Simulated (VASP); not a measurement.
Input of a VASP 6.6.1 run:

INCAR

```
SYSTEM = Be2Ge
PREC = Accurate
ENCUT = 520
EDIFF = 1E-6
ISMEAR = 0
SIGMA = 0.1
LREAL = .False.
LASPH = .True.
NELM = 60
ALGO = Fast
ISIF = 2
LWAVE = .False.
LCHARG = .False.
GGA = PE
NBANDS = 37
```

File KPOINTS:

```
regular mesh
0
Gamma
  6 6 4
  0 0 0
```

Contents of POSCAR:

```
Be2Ge
1.0
    5.0548836055      0.0000000000      0.0000000000
   -2.5274418028      4.3776576155      0.0000000000
    0.0000000000      0.0000000000      5.5610935582
Be Ge
6 3
Direct
    0.4150000000      0.2720000000      0.2130000000
    0.7280000000      0.1430000000      0.5463333333
    0.8570000000      0.5850000000      0.8796666667
    0.2720000000      0.4150000000      0.7870000000
    0.1430000000      0.7280000000      0.4536666667
    0.5850000000      0.8570000000      0.1203333333
    0.4650000000      0.0000000000      0.3333333333
    0.0000000000      0.4650000000      0.6666666667
    0.5350000000      0.5350000000      0.0000000000
```

Potentials or basis: VASP PAW PBE potentials, release 64 (Be, Ge_d).

The run is started by

```console
$ cat potpaw_PBE.64/Be/POTCAR potpaw_PBE.64/Ge_d/POTCAR > POTCAR
$ mpirun -np 1 vasp_std > vasp.out
```

Problem. What does it give for the pressure?

Solution. 94.8 GPa.

Problem. What does it give for the band gap on the k mesh?

Solution. Zero (bands 27 and 28 overlap by 0.60 eV).

Stress tensor (GPa, compression positive):
```
94.19  0.00  0.00
 0.00 94.19  0.00
 0.00  0.00 96.01
```

Caveat: the cell stands under pressure; forces of over 1 eV/Å act on the atoms, so gaps and moduli don't describe the material at rest.

The PBE single point behind this (9 atoms in its input) needed 1.8 min of wall time on one MPI rank of Intel Xeon 6975P-C (Granite Rapids). The host was shared with other jobs, which can slow a run.
